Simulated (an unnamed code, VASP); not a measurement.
**SrAlO4 in VASP and in the unnamed code**

File INCAR:

```
ALGO = Normal
EDIFF = 1E-7
EDIFFG = -0.08
ENCUT = 600
GGA = PE
GGA_COMPAT = False
IBRION = 2
ISIF = 3
ISMEAR = 0
LASPH = True
LCHARG = False
LREAL = False
LWAVE = False
NELM = 120
NELMIN = 4
NSW = 36
PREC = Accurate
SIGMA = 0.2
```

KPOINTS

```
k-points
0
Gamma
  3 6 3
```

File POSCAR:

```
SrAlO4
1.0
    4.9384485900      0.0000000000      0.0000000000
    0.0000000000      2.6790646900      0.0000000000
   -0.0059574000      0.0000000000      5.5591770400
Sr Al O
1 1 4
Direct
    0.0000000000      0.0000000000      0.0000000000
    0.5000000000      0.5000000000      0.5000000000
    0.3030270000      0.5000000000      0.1337669900
    0.6969730000      0.5000000000      0.8662330100
    0.8222870200      0.0000000000      0.3479250100
    0.1777129800      0.0000000000      0.6520749900
```

Input for the unnamed code:

```yaml
crystal:
  lattice:
    - [4.93844859, 0.0, 0.0]
    - [0.0, 2.67906469, 0.0]
    - [-0.0059574, 0.0, 5.55917704]
  atoms:
    - { symbol: Sr, position: [0.0, 0.0, 0.0] }
    - { symbol: Al, position: [0.5, 0.5, 0.5] }
    - { symbol: O, position: [0.303027, 0.5, 0.13376699] }
    - { symbol: O, position: [0.696973, 0.5, 0.86623301] }
    - { symbol: O, position: [0.82228702, 0.0, 0.34792501] }
    - { symbol: O, position: [0.17771298, 0.0, 0.65207499] }
basis:
  ecutwfc: 420
kpoints:
  mp_grid: { grid: [3, 6, 3] }
hamiltonian:
  xc: pbe
scf:
  occupations: { method: gaussian, width: 0.2 }
  lower_state_search: "off"
output:
  forces: true
  stress: true
  eigenvalues: true
relax:
  adjacent_minimum: "off"
  f_tol: 0.08
  max_steps: 16
  cell: { stress_tol: 0.8 }
```

Change from the starting cell: species swapped into the CrFeSb4 type (P2/m, No. 10).

Alike in both runs: task relaxation of cell and atoms; functional PBE; k mesh 3 × 6 × 3; occupations gaussian, width 0.2 eV; no spin polarisation.

|  | VASP | unnamed code |
| --- | --- | --- |
| version | VASP 6.6.1 | unnamed code |
| potentials or method | VASP PAW PBE potentials, release 64 (Sr_sv, Al, O) | scalar-relativistic, plane waves, PAW |
| plane-wave cutoff (eV) | 600 | 420 |
| valence electrons in the cell | 37 | 37 |

```csv
,VASP,unnamed code,unnamed code less VASP
"gap on the k mesh at the Fermi level, each at its own relaxed structure (eV)",none,none,-
relaxed volume (Å³/atom),12.00,11.95,-0.047
relaxed length of the cell vector where the two differ most in proportion (Å),4.933,4.904,-0.0293
```

A gap of «none» marks a metal or a gap that the smearing closes.

The k mesh is coarse, so the values compare programs but aren't converged.

Cost of the runs:

- unnamed code: 54 s of wall time on 1 thread of an Intel Xeon Platinum 8259CL (Skylake/Cascade Lake), started by `dft run input.yaml --threads 1 --pin off --max-ram 2560MiB --backend cpu --events-out ev --progress --plain --runs-dir out`.

Each run was timed once on a shared host, so it is rough. The unnamed code's time covers its whole relaxation, of 15 steps. The unnamed code was a development build.
